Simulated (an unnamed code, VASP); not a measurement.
# Two plane-wave programs on CoBr4

```
Co Br
1.0
    -3.22608    3.22608    3.22608
     3.22608   -3.22608    3.22608
     3.22608    3.22608   -3.22608
Co Br
1 4
Direct
  0.00000 0.00000 0.00000
  0.00000 0.00000 0.50000
  0.00000 0.50000 0.00000
  0.50000 0.00000 0.00000
  0.50000 0.50000 0.50000
```

Change from the starting cell: species swapped into the CrGa4 type (Im-3m, No. 229).

Alike in both runs: functional PBE; k mesh 8 × 8 × 8; occupations gaussian, width 0.1 eV; collinear spin.

The unnamed code relaxed the structure, and its values are those at the end. VASP's run is a single point on that final structure, the one shown.

```csv
,VASP,unnamed code
version,VASP 6.6.1,unnamed code
potentials or method,"VASP PAW PBE potentials, release 64 (Co, Br)","scalar-relativistic, plane waves, PAW"
plane-wave cutoff (eV),520,420
valence electrons in the cell,37,45
```

VASP gave:

- gap on the k mesh at the Fermi level (eV): none
- pressure (GPa): 0.0
- net moment per atom (μB): 0.47
- size of the moment on the site where the two differ most (μB): 2.33

Problem. What did the unnamed code give for the same quantities?

Solution. gap on the k mesh at the Fermi level (eV): none; pressure (GPa): 0.0; net moment per atom (μB): 0.47; size of the moment on the site where the two differ most (μB): 2.37.

Site moments also hang on the region over which each program counts them. A gap of «none» marks a metal or a gap that the smearing closes. VASP's potentials hold 37 valence electrons a cell and the unnamed code's 45, so a difference there can come from the potentials and not from the codes.

Cost of the runs:

|  | unnamed code | VASP |
| --- | --- | --- |
| wall time | 35 s | not given |
| run on | 1 thread | 1 core |
| processor | AMD EPYC 9R45 (Zen 5) | Intel Xeon 8259CL |
| launch command | `dft run input.yaml --threads 1 --pin off --max-ram 2560MiB --backend cpu --events-out ev --progress --plain --runs-dir out` | `mpirun -np 1 vasp_std > vasp.out` |

Each run was timed once on a host shared with other jobs, which can slow it. The unnamed code's time covers its whole relaxation, of 5 steps. The unnamed code was a development build.
